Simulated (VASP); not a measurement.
# Zr3AlN4 (P4/mmm) in VASP: a series of runs

Runs on Zr3AlN4. Level: PBE. Tasks: single point.

Everything below comes from runs of VASP 6.6.1. Logs are shortened: lines on timing, memory, paths and dates and some standing lists are left out, and cuts for length are marked.

### Step 1. The cell of the first run

Symmetry: P4/mmm, No. 123, tetragonal system. The conventional cell has a = 2.784 Å, b = 2.784 Å, c = 11.263 Å, α = 90.00°, β = 90.00°, γ = 90.00°. Zr (site symmetry 4mm) has 8 N at 2.42 to 2.45 Å and 1 Al at 2.73 Å and 5 Zr at 2.78 to 2.91 Å within 3.2 Å. Within 3.2 Å of Zr (site symmetry 4/mmm) lie 8 N at 2.44 Å and 6 Zr at 2.78 to 2.91 Å. Within 3.1 Å of Al (site symmetry 4/mmm) lie 8 N at 2.37 Å and 2 Zr at 2.73 Å and 4 Al at 2.78 Å. N (site symmetry 4mm) has 4 Al at 2.37 Å and 4 Zr at 2.42 Å and 6 N at 2.64 to 2.87 Å within 3.1 Å. Within 3.2 Å of N (site symmetry 4mm) lie 8 Zr at 2.44 to 2.45 Å and 6 N at 2.78 to 2.88 Å.

The cell was generated, and may not be a known phase.

### Step 2. Single point, PBE

Contents of INCAR:

```
SYSTEM = Zr3AlN4
PREC     = Accurate       ! precision mode
ENCUT    = 600            ! plane-wave cutoff, eV
EDIFF    = 1E-6           ! SCF threshold, eV
ISMEAR   = 0              ! smearing method
SIGMA    = 0.15           ! smearing width, eV
LREAL    = .False.        ! projectors in reciprocal space
LASPH    = .True.         ! aspherical terms in the spheres
NELM     = 120            ! most SCF steps
ALGO     = Normal         ! electronic algorithm
ISIF     = 2              ! what is computed and relaxed
LWAVE    = .False.        ! write WAVECAR
LCHARG   = .True.         ! write CHGCAR
GGA      = PE             ! functional
LELF     = .True.         ! ELF
LVHAR    = .True.       
NBANDS   = 40             ! bands
GGA_COMPAT= .False.
```

Contents of KPOINTS:

```
Automatic mesh
0
Gamma
  4 4 1
  0 0 0
```

Contents of POSCAR:

```
Zr3AlN4
1.0
    2.7838455356      0.0000000000      0.0000000000
    0.0000000000      2.7838455356      0.0000000000
    0.0000000000      0.0000000000     11.2626671626
Zr Al N
3 1 4
Direct
    0.5000000000      0.5000000000      0.2420153836
    0.5000000000      0.5000000000      0.5000000000
    0.5000000000      0.5000000000      0.7579846164
    0.5000000000      0.5000000000      0.0000000000
    0.0000000000      0.0000000000      0.8828945830
    0.0000000000      0.0000000000      0.1171054170
    0.0000000000      0.0000000000      0.3719415631
    0.0000000000      0.0000000000      0.6280584369
```

Potentials or basis: VASP PAW PBE potentials, release 64 (Zr_sv, Al, N).

Launch:

```bash
> cat potpaw_PBE.64/Zr_sv/POTCAR potpaw_PBE.64/Al/POTCAR potpaw_PBE.64/N/POTCAR > POTCAR
> mpirun -np 1 vasp_std > vasp.out
```

OUTCAR:

```text
SYSTEM = Zr3AlN4
   PREC = Accurate
   ENCUT = 600
   EDIFF = 1E-6
   ISMEAR = 0
   LREAL = .False.
   LASPH = .True.
   NELM = 120
   ISIF = 2
   GGA = PE

 ion  position               nearest neighbor table
   1  0.500  0.500  0.242-   6 2.42   6 2.42   6 2.42   6 2.42   7 2.45   7 2.45   7 2.45   7 2.45
                             4 2.73   2 2.91
   2  0.500  0.500  0.500-   7 2.44   8 2.44   7 2.44   8 2.44   7 2.44   8 2.44   7 2.44   8 2.44
                             1 2.91   3 2.91
   3  0.500  0.500  0.758-   5 2.42   5 2.42   5 2.42   5 2.42   8 2.45   8 2.45   8 2.45   8 2.45
                             4 2.73   2 2.91
   4  0.500  0.500  0.000-   5 2.37   6 2.37   5 2.37   6 2.37   5 2.37   6 2.37   5 2.37   6 2.37
                             1 2.73   3 2.73
   5  0.000  0.000  0.883-   4 2.37   4 2.37   4 2.37   4 2.37   3 2.42   3 2.42   3 2.42   3 2.42

   6  0.000  0.000  0.117-   4 2.37   4 2.37   4 2.37   4 2.37   1 2.42   1 2.42   1 2.42   1 2.42

   7  0.000  0.000  0.372-   2 2.44   2 2.44   2 2.44   2 2.44   1 2.45   1 2.45   1 2.45   1 2.45

   8  0.000  0.000  0.628-   2 2.44   2 2.44   2 2.44   2 2.44   3 2.45   3 2.45   3 2.45   3 2.45

  LATTYP: Found a simple tetragonal cell.
 ALAT       =     2.7838455356
 C/A-ratio  =     4.0457227309

  Lattice vectors:

 A1 = (   2.7838455356,   0.0000000000,   0.0000000000)
 A2 = (   0.0000000000,   2.7838455356,   0.0000000000)
 A3 = (   0.0000000000,   0.0000000000,  11.2626671626)

Analysis of symmetry for initial positions (statically):
=====================================================================
 Subroutine PRICEL returns:
 Original cell was already a primitive cell.

 Routine SETGRP: Setting up the symmetry group for a
 simple tetragonal supercell.

 Subroutine GETGRP returns: Found 16 space group operations
 (whereof 16 operations were pure point group operations)
 out of a pool of 16 trial point group operations.

The static configuration has the point symmetry D_4h.

Analysis of symmetry for dynamics (positions and initial velocities):
=====================================================================
 Subroutine PRICEL returns:
 Original cell was already a primitive cell.

 Routine SETGRP: Setting up the symmetry group for a
 simple tetragonal supercell.

 Subroutine GETGRP returns: Found 16 space group operations
 (whereof 16 operations were pure point group operations)
 out of a pool of 16 trial point group operations.

The dynamic configuration has the point symmetry D_4h.

 Subroutine INISYM returns: Found 16 space group operations
 (whereof 16 operations are pure point group operations),
 and found     1 'primitive' translations

----------------------------------------------------------------------------------------

                                     Primitive cell

  volume of cell :      87.2834

  direct lattice vectors                    reciprocal lattice vectors
     2.783845536  0.000000000  0.000000000     0.359215333  0.000000000  0.000000000
     0.000000000  2.783845536  0.000000000     0.000000000  0.359215333  0.000000000
     0.000000000  0.000000000 11.262667163     0.000000000  0.000000000  0.088788915

  length of vectors
     2.783845536  2.783845536 11.262667163     0.359215333  0.359215333  0.088788915

  position of ions in fractional coordinates (direct lattice)
     0.500000000  0.500000000  0.242015384
     0.500000000  0.500000000  0.500000000
     0.500000000  0.500000000  0.757984616
     0.500000000  0.500000000  0.000000000
     0.000000000  0.000000000  0.882894583
     0.000000000  0.000000000  0.117105417
     0.000000000  0.000000000  0.371941563
     0.000000000  0.000000000  0.628058437

  ion indices of the primitive-cell ions
   primitive index   ion index
                 1           1
                 2           2
                 3           3
                 4           4
                 5           5
                 6           6
                 7           7
                 8           8

----------------------------------------------------------------------------------------

 KPOINTS: Automatic mesh

Automatic generation of k-mesh.
 Grid dimensions read from file:
 generate k-points for:    4    4    1

 Generating k-lattice:

  Cartesian coordinates                     Fractional coordinates (reciprocal lattice)
     0.089803833  0.000000000  0.000000000     0.250000000  0.000000000  0.000000000
     0.000000000  0.089803833  0.000000000     0.000000000  0.250000000  0.000000000
     0.000000000  0.000000000  0.088788915     0.000000000  0.000000000  1.000000000

  Length of vectors
     0.089803833  0.089803833  0.088788915

  Shift w.r.t. Gamma in fractional coordinates (k-lattice)
     0.000000000  0.000000000  0.000000000

 Subroutine IBZKPT returns following result:
 ===========================================

 Found      6 irreducible k-points:

 Following reciprocal coordinates:
            Coordinates               Weight
  0.000000  0.000000  0.000000      1.000000
  0.250000  0.000000  0.000000      4.000000
  0.500000  0.000000  0.000000      2.000000
  0.250000  0.250000  0.000000      4.000000
  0.500000  0.250000  0.000000      4.000000
  0.500000  0.500000  0.000000      1.000000
   k-points           NKPTS =      6   k-points in BZ     NKDIM =      6   number of bands    NBANDS=     40
   number of dos      NEDOS =    301   number of ions     NIONS =      8
   total plane-waves  NPLWV =  51840
   dimension x,y,z NGX =    24 NGY =   24 NGZ =   90
   dimension x,y,z NGXF=    48 NGYF=   48 NGZF=  180
   ions per type =               3   1   4
   NGX,Y,Z   is equivalent  to a cutoff of  14.33, 14.33, 13.28 a.u.
   NGXF,Y,Z  is equivalent  to a cutoff of  28.66, 28.66, 26.57 a.u.
 SYSTEM =  Zr3AlN4
   PREC   = accura    normal or accurate (medium, high low for compatibility)
   ISTART =      0    job   : 0-new  1-cont  2-samecut
   ICHARG =      2    charge: 1-file 2-atom 10-const
   ISPIN  =      1    spin polarized calculation?
   LNONCOLLINEAR =      F non collinear calculations
   LSORBIT =      F    spin-orbit coupling
   LASPH  =      T    aspherical Exc in radial PAW
   ENCUT  =  600.0 eV  44.10 Ry    6.64 a.u.   5.56  5.56 22.49*2*pi/ulx,y,z
   NELM   =    120;   NELMIN=  2; NELMDL= -5     # of ELM steps
   EDIFF  = 0.1E-05   stopping-criterion for ELM
   LREAL  =      F    real-space projection
   EDIFFG = 0.1E-04   stopping-criterion for IOM
   NSW    =      0    number of steps for IOM
   IBRION =     -1    ionic relax: 0-MD 1-quasi-New 2-CG
   NFREE  =      0    steps in history (QN), initial steepest desc. (CG)
   ISIF   =      2    stress and relaxation
   ISYM   =      2    0-nonsym 1-usesym 2-fastsym
   POTIM  = 0.5000    time-step for ionic-motion
   TEBEG  =    0.0;   TEEND  =   0.0 temperature during run
   PSTRESS=    0.0 pullay stress
   NELECT =      59.0000    total number of electrons
   NUPDOWN=      -1.0000    fix difference up-down
   EMIN   =  10.00;   EMAX   =-10.00  energy-range for DOS
   EFERMI =   0.00;   METHOD = LEGACY
   ISMEAR =     0;   SIGMA  =   0.15  broadening in eV -4-tet -1-fermi 0-gaus
   EFERMI_NEDOS =   21; number of points for ismear=-14 and -15
   IALGO  =     38    algorithm
   IMIX   =      4    mixing-type and parameters
     AMIX     =   0.40;   BMIX     =  1.00
     AMIX_MAG =   1.60;   BMIX_MAG =  1.00
  volume/ion in A,a.u.               =      10.91        73.63
  Fermi-wavevector in a.u.,A,eV,Ry     =   1.436752  2.715067 28.085893  2.064255
  Thomas-Fermi vector in A             =   2.555905
   LORBIT       =      0    0 simple, 1 ext, 2 COOP (PROOUT), +10 PAW based schemes
   GGA     = PE    functional components
   LHFCALC =     F    Hartree Fock is set to
   AEXX    =    0.0000 exact exchange contribution
   IVDW    =     0    specifies the selected vdW correction
   LEPSILON=     F    determine dielectric tensor
   LRPA    =     F    only Hartree local field effects (RPA)
 non-spin polarized calculation
 Gauss-broadening in eV      SIGMA  =   0.15
  energy-cutoff  :      600.00
  volume of cell :       87.28
 maximum number of plane-waves:      2928
 NGX is ok and might be reduce to    24
   NGX = 11   NGY = 11   NGZ = 45

 number of electron      59.0000007 magnetization

 Free energy of the ion-electron system (eV)
  ---------------------------------------------------
  ext. energy  EPLUGINS =         0.00000000
  ---------------------------------------------------
  free energy    TOTEN  =       -67.08922226 eV

  energy without entropy =      -67.05700586  energy(sigma->0) =      -67.07311406

 E-fermi :  11.2579     XC(G=0): -12.6418

 val. band max:       11.1735271196   @ k =   0.5000   0.0000   0.0000
 cond. band min:      11.2880104045   @ k =   0.5000   0.2500   0.0000
 fundamental gap:      0.1144832849
 Fermi energy:        11.2578994644

 k-point     1 :       0.0000    0.0000    0.0000
  band No.  band energies     occupation
      1     -37.7464      2.00000
      2     -37.6544      2.00000
      3     -37.6203      2.00000
      4     -16.4838      2.00000
      5     -15.9952      2.00000
      6     -15.4698      2.00000
[... 32 lines left out ...]
     39      17.1823      0.00000
     40      17.3446      0.00000

 k-point     2 :       0.2500    0.0000    0.0000
  band No.  band energies     occupation
      1     -37.6294      2.00000
      2     -37.5391      2.00000
      3     -37.5067      2.00000
      4     -16.2924      2.00000
      5     -15.9115      2.00000
      6     -15.8253      2.00000
[... 32 lines left out ...]
     39      16.3037      0.00000
     40      16.4756      0.00000

 k-point     3 :       0.5000    0.0000    0.0000
  band No.  band energies     occupation
      1     -37.5088      2.00000
      2     -37.4201      2.00000
      3     -37.3897      2.00000
      4     -16.7726      2.00000
      5     -16.6265      2.00000
      6     -16.5383      2.00000
[... 32 lines left out ...]
     39      16.5608      0.00000
     40      16.9237      0.00000

 k-point     4 :       0.2500    0.2500    0.0000
  band No.  band energies     occupation
      1     -37.5157      2.00000
      2     -37.4267      2.00000
      3     -37.3959      2.00000
      4     -16.1255      2.00000
      5     -15.8196      2.00000
      6     -15.6939      2.00000
[... 32 lines left out ...]
     39      15.9031      0.00000
     40      16.3572      0.00000

 k-point     5 :       0.5000    0.2500    0.0000
  band No.  band energies     occupation
      1     -37.3985      2.00000
      2     -37.3110      2.00000
      3     -37.2819      2.00000
      4     -16.5810      2.00000
      5     -16.4489      2.00000
      6     -16.3777      2.00000
[... 32 lines left out ...]
     39      16.6287      0.00000
     40      17.0786      0.00000

 k-point     6 :       0.5000    0.5000    0.0000
  band No.  band energies     occupation
      1     -37.2849      2.00000
      2     -37.1988      2.00000
      3     -37.1711      2.00000
      4     -16.3789      2.00000
      5     -16.3789      2.00000
      6     -16.2621      2.00000
[... 32 lines left out ...]
     39      17.9425      0.00000
     40      17.9431      0.00000

------------------------ aborting loop because EDIFF is reached ----------------------------------------

  FORCE on cell =-STRESS in cart. coord.  units (eV):
  Direction    XX          YY          ZZ          XY          YZ          ZX
  --------------------------------------------------------------------------------------
  -------------------------------------------------------------------------------------
  Total        0.0840982      0.0840982     -0.2140640      0.0000000     -0.0000000      0.0000000
  in kB        1.5437107      1.5437107     -3.9293681      0.0000000     -0.0000000      0.0000000
  external PRESSURE =      -0.2806489 kB  Pullay stress =       0.0000000 kB

 VOLUME and BASIS-vectors are now :
 -----------------------------------------------------------------------------
  energy-cutoff  :      600.00
  volume of cell :       87.28
      direct lattice vectors                 reciprocal lattice vectors
     2.783845536  0.000000000  0.000000000     0.359215333  0.000000000  0.000000000
     0.000000000  2.783845536  0.000000000     0.000000000  0.359215333  0.000000000
     0.000000000  0.000000000 11.262667163     0.000000000  0.000000000  0.088788915

 POSITION                                       TOTAL-FORCE (eV/Angst)
 -----------------------------------------------------------------------------------
      1.39192      1.39192      2.72574        -0.000000     -0.000000      0.036403
      1.39192      1.39192      5.63133        -0.000000      0.000000      0.000000
      1.39192      1.39192      8.53693        -0.000000     -0.000000     -0.036403
      1.39192      1.39192      0.00000        -0.000000      0.000000      0.000000
      0.00000      0.00000      9.94375         0.000000      0.000000     -0.065924
      0.00000      0.00000      1.31892        -0.000000      0.000000      0.065924
      0.00000      0.00000      4.18905        -0.000000      0.000000      0.042138
      0.00000      0.00000      7.07361         0.000000      0.000000     -0.042138
 -----------------------------------------------------------------------------------
    total drift:                                0.000000     -0.000000     -0.000000

  FREE ENERGIE OF THE ION-ELECTRON SYSTEM (eV)
  ---------------------------------------------------
  free  energy   TOTEN  =       -67.0892222565 eV

  energy  without entropy=      -67.0570058558  energy(sigma->0) =      -67.07311406
```

Wall time 39 s (1 thread of Intel Xeon 8481C, shared host); peak memory 0.23 GiB.

Results:

- Free energy: -67.0892 eV
- Pressure: 0.0 GPa
- Largest force: 0.066 eV/Å
- Band gap on the k mesh: zero (an odd number of electrons rules out a gap without spin polarisation)

Forces in eV/Å, atoms in the order of the input:
```
Zr   0.000  0.000  0.036
Zr   0.000  0.000  0.000
Zr   0.000  0.000 -0.036
Al   0.000  0.000  0.000
N    0.000  0.000 -0.066
N    0.000  0.000  0.066
N    0.000  0.000  0.042
N    0.000  0.000 -0.042
```

Stress tensor (GPa, compression positive):
```
 0.15  0.00  0.00
 0.00  0.15  0.00
 0.00  0.00 -0.39
```

Caveat: the k points lie up to 0.56 Å⁻¹ apart, too coarse for converged energies and pressures of a metal; an odd number of electrons without spin polarisation forces a metal; a magnetic or distorted state may lie lower.

### Step 3. Single point, PBE

This run uses another cell than the first one, of 14.43 Å³/atom.

Contents of INCAR:

```
  PREC = Accurate
  ENCUT = 600
  EDIFF = 1E-6
  ISMEAR = 0
  SIGMA = 0.15
  LREAL = False
  LASPH = True
  NELM = 120
  ALGO = Normal
  ISIF = 2
  LWAVE = False
  LCHARG = False
  GGA = PE
  NBANDS = 40
  GGA_COMPAT = False
```

Contents of KPOINTS:

```
regular mesh
0
Gamma
  4 4 2
```

Contents of POSCAR:

```
Zr3AlN4
1.0
    3.9070616428      0.0000000000      0.0000000000
    0.0000000000      3.9070616428      0.0000000000
    0.0000000000      0.0000000000      7.5619573083
Zr Al N
3 1 4
Direct
    0.0000000000      0.0000000000      0.2684502214
    0.0000000000      0.0000000000      0.7315497786
    0.5000000000      0.5000000000      0.0000000000
    0.5000000000      0.5000000000      0.5000000000
    0.5000000000      0.0000000000      0.1706929748
    0.0000000000      0.5000000000      0.8293070252
    0.5000000000      0.0000000000      0.8293070252
    0.0000000000      0.5000000000      0.1706929748
```

Potentials or basis: VASP PAW PBE potentials, release 64 (Zr_sv, Al, N).

Launch:

```bash
> cat potpaw_PBE.64/Zr_sv/POTCAR potpaw_PBE.64/Al/POTCAR potpaw_PBE.64/N/POTCAR > POTCAR
> mpirun -np 1 vasp_std > vasp.out
```

It took 99 s on 1 thread of Intel Xeon 8481C, shared host; peak memory 0.26 GiB.

It converged, with:

```
Free energy            : -69.1919 eV
Pressure               : 0.0 GPa
Largest force          : 0.061 eV/Å
Band gap on the k mesh : zero (an odd number of electrons rules out a gap without spin polarisation)
```

Forces in eV/Å, atoms in the order of the input:
```
Zr   0.000  0.000  0.061
Zr   0.000  0.000 -0.061
Zr   0.000  0.000  0.000
Al   0.000  0.000  0.000
N    0.000  0.000 -0.013
N    0.000  0.000  0.013
N    0.000  0.000  0.013
N    0.000  0.000 -0.013
```

Stress tensor (GPa, compression positive):
```
 0.07  0.00  0.00
 0.00  0.07  0.00
 0.00  0.00 -0.09
```

Levels at points of the mesh, in eV from the Fermi level:
```
           k point  band 26  band 27  band 28  band 29  band 30  band 31  band 32  band 33  band 34  band 35
(0.00, 0.00, 0.00)    -0.92    -0.92    -0.78    -0.78     1.45     2.18     2.18     2.60     2.68     2.73
(0.50, 0.00, 0.00)    -2.10    -2.06    -1.72    -1.50    -1.04     2.55     2.72     3.01     3.02     3.04
(0.50, 0.50, 0.00)    -1.25    -1.22    -1.22    -0.33    -0.33     0.09     0.65     1.99     2.89     2.97
(0.00, 0.00, 0.50)    -1.20    -1.18    -0.53    -0.53     1.53     1.94     2.16     2.16     2.46     2.81
(0.50, 0.00, 0.50)    -2.54    -2.22    -1.51    -0.89     0.43     1.12     2.27     2.70     2.92     3.45
(0.50, 0.50, 0.50)    -2.47    -1.51    -1.25     0.33     0.56     0.56     0.65     1.27     1.95     3.07
```

Caveat: the k points lie up to 0.42 Å⁻¹ apart, too coarse for converged energies and pressures of a metal; an odd number of electrons without spin polarisation forces a metal; a magnetic or distorted state may lie lower.

The gap in the log of VASP goes by the Fermi energy; the results here count the filled bands.